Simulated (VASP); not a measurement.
Wanted: the native input for a VASP 6.6.1 run.

```yaml
Task: single point
Functional: PBE
Potentials_or_basis: VASP PAW PBE potentials, release 64 (Mg_sv, Zn, O)
Cutoff: 840 eV
k_mesh: 4 × 4 × 4
Occupations: gaussian, width 0.2 eV
Spin: no spin polarisation
Dipole_correction: no
Further_INCAR_settings: ALGO = Normal; EDIFF = 1e-06; NBANDS = 41
```

The structure of MgZn4O lies in POSCAR:

```
MgZn4O
1.0
    4.1879982301      0.0000000000      0.0000000000
    0.0000000000      4.6330168515      2.6829325225
    0.0000000000     -4.6330168515      2.6829325225
Mg Zn O
1 4 1
Direct
    0.0000000000      0.8870538853      0.8870538853
    0.5000000000      0.4961768174      0.8987666910
    0.5000000000      0.8987666910      0.4961768174
    0.0000000000      0.5934687148      0.2353880797
    0.0000000000      0.2353880797      0.5934687148
    0.0000000000      0.2386141317      0.2386141317
```

The cell was generated, and may not be a known phase.

These files were run (other wordings do the same):

INCAR

```
SYSTEM = MgZn4O
  PREC = Accurate
  ENCUT = 840
  EDIFF = 1E-6
  ISMEAR = 0
  SIGMA = 0.2
  LREAL = .False.
  LASPH = .True.
  NELM = 120
  ALGO = Normal
  ISIF = 2
  LWAVE = .False.
  LCHARG = .True.
  GGA = PE
  LELF = .True.
  LVHAR = .True.
  NBANDS = 41
  GGA_COMPAT = .False.
```

KPOINTS

```
Automatic mesh
0
Gamma
  4 4 4
  0 0 0
```

Potentials or basis: VASP PAW PBE potentials, release 64 (Mg_sv, Zn, O).

The run is started by

```console
$ cat potpaw_PBE.64/Mg_sv/POTCAR potpaw_PBE.64/Zn/POTCAR potpaw_PBE.64/O/POTCAR > POTCAR
$ mpirun -np 1 vasp_std > vasp.out
```

It gave:

The pressure is 0.1 GPa and the largest force is 0.073 eV/Å. The band gap on the k mesh is zero (bands 32 and 33 overlap by 2.33 eV).

Caveat: the k points lie up to 0.38 Å⁻¹ apart, too coarse for converged energies and pressures of a metal.

Run time: 2.4 min on 1 thread of Intel(R) Xeon(R) 6975P-C (Granite Rapids), on a shared host, peak memory 0.42 GiB.
